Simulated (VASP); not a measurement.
# C: single point with PBE+D3(BJ)

C:

```
CELL_PARAMETERS angstrom
1.23241 0.71153 6.93554
-1.23241 0.71153 6.93554
0.00000 -1.42306 6.93554
ATOMIC_POSITIONS crystal
C 0.91891 0.91891 0.91891
C 0.25223 0.25223 0.25223
C 0.74777 0.74777 0.74777
C 0.08109 0.08109 0.08109
```

```yaml
Program: VASP 6.6.1
Task: single point
Functional: PBE
Dispersion: D3(BJ)
Potentials_or_basis: VASP PAW PBE potentials, release 64 (C)
Cutoff: 520 eV
k_mesh: 18 × 18 × 18
Occupations: gaussian, width 0.01 eV
Spin: no spin polarisation
Dipole_correction: no
Further_INCAR_settings: ALGO = Normal; EDIFF = 1e-06; NBANDS = 16
```

```
Pressure                   : 0.4 GPa
Dispersion energy per atom : -0.150 eV
```

Stress tensor (GPa, compression positive):
```
 0.71  0.00  0.00
 0.00  0.71  0.00
 0.00  0.00 -0.12
```

It took 73 min on 1 thread of AMD EPYC 7R43 64-Core Processor (Zen 3), with other jobs on the host, peak memory 0.5 GiB.
